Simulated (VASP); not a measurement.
# BaF2 (Fm-3m) in VASP: further runs, part 2 of 3

VASP 6.6.1. Earlier steps stand in the parts before.

## Step 3: Single point, PBEsol

The input, INCAR:

```
PREC = Accurate ; ENCUT = 600
EDIFF = 1E-6 ; ISMEAR = 0
SIGMA = 0.01 ; LREAL = False
LASPH = True ; NELM = 120
ALGO = Normal ; ISIF = 2
LWAVE = False ; LCHARG = False
GGA = PS ; NBANDS = 19
GGA_COMPAT = False
```

The input, KPOINTS:

```
Automatic mesh
0
Gamma
  2 2 2
```

The input, POSCAR:

```
BaF2
1.0
    0.0000000000      3.0971612412      3.0971612412
    3.0971612412      0.0000000000      3.0971612412
    3.0971612412      3.0971612412      0.0000000000
Ba F
1 2
Direct
    0.0000000000      0.0000000000      0.0000000000
    0.2500000000      0.2500000000      0.2500000000
    0.7500000000      0.7500000000      0.7500000000
```

Potentials or basis: VASP PAW PBE potentials, release 64 (Ba_sv, F).

Started as:

```sh
cat potpaw_PBE.64/Ba_sv/POTCAR potpaw_PBE.64/F/POTCAR > POTCAR
mpirun -np 1 vasp_std > vasp.out
```

OUTCAR:

```text
PREC = Accurate
   ENCUT = 600
   EDIFF = 1E-6
   ISMEAR = 0
   LREAL = False
   LASPH = True
   NELM = 120
   ISIF = 2
   GGA = PS

 ion  position               nearest neighbor table
   1  0.000  0.000  0.000-   3 2.68   3 2.68   3 2.68   2 2.68   3 2.68   2 2.68   2 2.68   2 2.68

   2  0.250  0.250  0.250-   1 2.68   1 2.68   1 2.68   1 2.68
   3  0.750  0.750  0.750-   1 2.68   1 2.68   1 2.68   1 2.68

  LATTYP: Found a face centered cubic cell.
 ALAT       =     6.1943224824

  Lattice vectors:

 A1 = (   0.0000000000,   3.0971612412,   3.0971612412)
 A2 = (   3.0971612412,   0.0000000000,   3.0971612412)
 A3 = (   3.0971612412,   3.0971612412,   0.0000000000)

Analysis of symmetry for initial positions (statically):
=====================================================================
 Subroutine PRICEL returns:
 Original cell was already a primitive cell.

 Routine SETGRP: Setting up the symmetry group for a
 face centered cubic supercell.

 Subroutine GETGRP returns: Found 48 space group operations
 (whereof 48 operations were pure point group operations)
 out of a pool of 48 trial point group operations.

The static configuration has the point symmetry O_h .

Analysis of symmetry for dynamics (positions and initial velocities):
=====================================================================
 Subroutine PRICEL returns:
 Original cell was already a primitive cell.

 Routine SETGRP: Setting up the symmetry group for a
 face centered cubic supercell.

 Subroutine GETGRP returns: Found 48 space group operations
 (whereof 48 operations were pure point group operations)
 out of a pool of 48 trial point group operations.

The dynamic configuration has the point symmetry O_h .

 Subroutine INISYM returns: Found 48 space group operations
 (whereof 48 operations are pure point group operations),
 and found     1 'primitive' translations

----------------------------------------------------------------------------------------

                                     Primitive cell

  volume of cell :      59.4185

  direct lattice vectors                    reciprocal lattice vectors
     0.000000000  3.097161241  3.097161241    -0.161438156  0.161438156  0.161438156
     3.097161241  0.000000000  3.097161241     0.161438156 -0.161438156  0.161438156
     3.097161241  3.097161241  0.000000000     0.161438156  0.161438156 -0.161438156

  length of vectors
     4.380047432  4.380047432  4.380047432     0.279619089  0.279619089  0.279619089

  position of ions in fractional coordinates (direct lattice)
     0.000000000  0.000000000  0.000000000
     0.250000000  0.250000000  0.250000000
     0.750000000  0.750000000  0.750000000

  ion indices of the primitive-cell ions
   primitive index   ion index
                 1           1
                 2           2
                 3           3

----------------------------------------------------------------------------------------

 KPOINTS: Automatic mesh

Automatic generation of k-mesh.
 Grid dimensions read from file:
 generate k-points for:    2    2    2

 Generating k-lattice:

  Cartesian coordinates                     Fractional coordinates (reciprocal lattice)
    -0.080719078  0.080719078  0.080719078     0.500000000  0.000000000  0.000000000
     0.080719078 -0.080719078  0.080719078     0.000000000  0.500000000  0.000000000
     0.080719078  0.080719078 -0.080719078     0.000000000  0.000000000  0.500000000

  Length of vectors
     0.139809544  0.139809544  0.139809544

  Shift w.r.t. Gamma in fractional coordinates (k-lattice)
     0.000000000  0.000000000  0.000000000

 Subroutine IBZKPT returns following result:
 ===========================================

 Found      3 irreducible k-points:

 Following reciprocal coordinates:
            Coordinates               Weight
  0.000000  0.000000  0.000000      1.000000
  0.500000  0.000000  0.000000      4.000000
  0.500000  0.500000  0.000000      3.000000
   k-points           NKPTS =      3   k-points in BZ     NKDIM =      3   number of bands    NBANDS=     19
   number of dos      NEDOS =    301   number of ions     NIONS =      3
   total plane-waves  NPLWV =  46656
   dimension x,y,z NGX =    36 NGY =   36 NGZ =   36
   dimension x,y,z NGXF=    72 NGYF=   72 NGZF=   72
   ions per type =               1   2
   NGX,Y,Z   is equivalent  to a cutoff of  13.66, 13.66, 13.66 a.u.
   NGXF,Y,Z  is equivalent  to a cutoff of  27.33, 27.33, 27.33 a.u.
 SYSTEM =  unknown system
   PREC   = accura    normal or accurate (medium, high low for compatibility)
   ISTART =      0    job   : 0-new  1-cont  2-samecut
   ICHARG =      2    charge: 1-file 2-atom 10-const
   ISPIN  =      1    spin polarized calculation?
   LNONCOLLINEAR =      F non collinear calculations
   LSORBIT =      F    spin-orbit coupling
   LASPH  =      T    aspherical Exc in radial PAW
   ENCUT  =  600.0 eV  44.10 Ry    6.64 a.u.   8.75  8.75  8.75*2*pi/ulx,y,z
   NELM   =    120;   NELMIN=  2; NELMDL= -5     # of ELM steps
   EDIFF  = 0.1E-05   stopping-criterion for ELM
   LREAL  =      F    real-space projection
   EDIFFG = 0.1E-04   stopping-criterion for IOM
   NSW    =      0    number of steps for IOM
   IBRION =     -1    ionic relax: 0-MD 1-quasi-New 2-CG
   NFREE  =      0    steps in history (QN), initial steepest desc. (CG)
   ISIF   =      2    stress and relaxation
   ISYM   =      2    0-nonsym 1-usesym 2-fastsym
   POTIM  = 0.5000    time-step for ionic-motion
   TEBEG  =    0.0;   TEEND  =   0.0 temperature during run
   PSTRESS=    0.0 pullay stress
   NELECT =      24.0000    total number of electrons
   NUPDOWN=      -1.0000    fix difference up-down
   EMIN   =  10.00;   EMAX   =-10.00  energy-range for DOS
   EFERMI =   0.00;   METHOD = LEGACY
   ISMEAR =     0;   SIGMA  =   0.01  broadening in eV -4-tet -1-fermi 0-gaus
   EFERMI_NEDOS =   21; number of points for ismear=-14 and -15
   IALGO  =     38    algorithm
   IMIX   =      4    mixing-type and parameters
     AMIX     =   0.40;   BMIX     =  1.00
     AMIX_MAG =   1.60;   BMIX_MAG =  1.00
  volume/ion in A,a.u.               =      19.81       133.66
  Fermi-wavevector in a.u.,A,eV,Ry     =   1.210147  2.286846 19.925127  1.464456
  Thomas-Fermi vector in A             =   2.345703
   LORBIT       =      0    0 simple, 1 ext, 2 COOP (PROOUT), +10 PAW based schemes
   GGA     = PS    functional components
   LHFCALC =     F    Hartree Fock is set to
   AEXX    =    0.0000 exact exchange contribution
   IVDW    =     0    specifies the selected vdW correction
   LEPSILON=     F    determine dielectric tensor
   LRPA    =     F    only Hartree local field effects (RPA)
 non-spin polarized calculation
 Gauss-broadening in eV      SIGMA  =   0.01
  energy-cutoff  :      600.00
  volume of cell :       59.42
 maximum number of plane-waves:      2012
 NGX is ok and might be reduce to    36
   NGX = 17   NGY = 17   NGZ = 17

 number of electron      24.0000001 magnetization

 Free energy of the ion-electron system (eV)
  ---------------------------------------------------
  ext. energy  EPLUGINS =         0.00000000
  ---------------------------------------------------
  free energy    TOTEN  =       -17.58661377 eV

  energy without entropy =      -17.58661377  energy(sigma->0) =      -17.58661377

 E-fermi :  -2.1562     XC(G=0):  -8.9165

 val. band max:       -2.2246429261   @ k =   0.0000   0.0000   0.0000
 cond. band min:       4.4741119137   @ k =   0.0000   0.0000   0.0000
 fundamental gap:      6.6987548398
 Fermi energy:        -2.1561783901

 k-point     1 :       0.0000    0.0000    0.0000
  band No.  band energies     occupation
      1     -25.2495      2.00000
      2     -20.9516      2.00000
      3     -20.9100      2.00000
      4     -10.0768      2.00000
      5     -10.0768      2.00000
      6     -10.0768      2.00000
[... 11 lines left out ...]
     18       9.1795      0.00000
     19      13.1860      0.00000

 k-point     2 :       0.5000    0.0000    0.0000
  band No.  band energies     occupation
      1     -25.0344      2.00000
      2     -21.2060      2.00000
      3     -21.0349      2.00000
      4     -10.2415      2.00000
      5     -10.2415      2.00000
      6     -10.2414      2.00000
[... 11 lines left out ...]
     18       9.3689      0.00000
     19      11.6375      0.00000

 k-point     3 :       0.5000    0.5000    0.0000
  band No.  band energies     occupation
      1     -24.9587      2.00000
      2     -21.2843      2.00000
      3     -21.0811      2.00000
      4     -10.4825      2.00000
      5     -10.4825      2.00000
      6      -9.9063      2.00000
[... 11 lines left out ...]
     18      10.6353      0.00000
     19      12.6012      0.00000

------------------------ aborting loop because EDIFF is reached ----------------------------------------

  FORCE on cell =-STRESS in cart. coord.  units (eV):
  Direction    XX          YY          ZZ          XY          YZ          ZX
  --------------------------------------------------------------------------------------
  -------------------------------------------------------------------------------------
  Total        0.0028669      0.0028669      0.0028669     -0.0000000     -0.0000000      0.0000000
  in kB        0.0773052      0.0773052      0.0773052     -0.0000000     -0.0000000      0.0000000
  external PRESSURE =       0.0773052 kB  Pullay stress =       0.0000000 kB

 VOLUME and BASIS-vectors are now :
 -----------------------------------------------------------------------------
  energy-cutoff  :      600.00
  volume of cell :       59.42
      direct lattice vectors                 reciprocal lattice vectors
     0.000000000  3.097161241  3.097161241    -0.161438156  0.161438156  0.161438156
     3.097161241  0.000000000  3.097161241     0.161438156 -0.161438156  0.161438156
     3.097161241  3.097161241  0.000000000     0.161438156  0.161438156 -0.161438156

 POSITION                                       TOTAL-FORCE (eV/Angst)
 -----------------------------------------------------------------------------------
      0.00000      0.00000      0.00000         0.000000      0.000000     -0.000000
      1.54858      1.54858      1.54858         0.000000      0.000000     -0.000000
      4.64574      4.64574      4.64574        -0.000000     -0.000000      0.000000
 -----------------------------------------------------------------------------------
    total drift:                                0.000000      0.000000      0.000000

  FREE ENERGIE OF THE ION-ELECTRON SYSTEM (eV)
  ---------------------------------------------------
  free  energy   TOTEN  =       -17.5866137747 eV

  energy  without entropy=      -17.5866137747  energy(sigma->0) =      -17.58661377
```

stdout:

```text
POSCAR found type information on POSCAR BaF
 POSCAR found :  2 types and       3 ions
 scaLAPACK will be used
 -----------------------------------------------------------------------------
|                                                                             |
|                                                                             |
|     You enforced a specific xc type in the INCAR file but a different       |
|     I HOPE YOU KNOW WHAT YOU ARE DOING!                                     |
|                                                                             |
 -----------------------------------------------------------------------------

 LDA part: xc-table for (Slater+PW92), standard interpolation
 POSCAR, INCAR and KPOINTS ok, starting setup
 FFT: planning ... GRIDC
 FFT: planning ... GRID_SOFT
 FFT: planning ... GRID
 WAVECAR not read
 entering main loop
```

Wall time 9.6 s (1 thread of Intel Xeon Platinum 8488C (Sapphire Rapids), shared host); peak memory 0.2 GiB.

Results:

```
Free energy            : -17.5866 eV
Pressure               : 0.0 GPa
Band gap on the k mesh : 6.70 eV
```

Levels at points of the mesh, in eV from the valence-band top:
```
           k point  band 9  band 10  band 11  band 12  band 13  band 14  band 15  band 16
(0.00, 0.00, 0.00)   -1.46     0.00     0.00     0.00     6.70     9.17     9.17    11.40
(0.50, 0.00, 0.00)   -0.61    -0.28    -0.09    -0.09     9.07     9.18     9.18     9.76
(0.50, 0.50, 0.00)   -0.29    -0.25    -0.25    -0.05     7.24     8.96    10.70    11.97
```

Caveat: the k points lie up to 0.88 Å⁻¹ apart; the PAW data sets were made with another functional, which shifts forces and pressure a little; spin-orbit coupling is left out, which moves the levels of the heavy elements. PBEsol gaps usually lie below the measured ones, often by a third to a half.

[end of part 2 of 3]
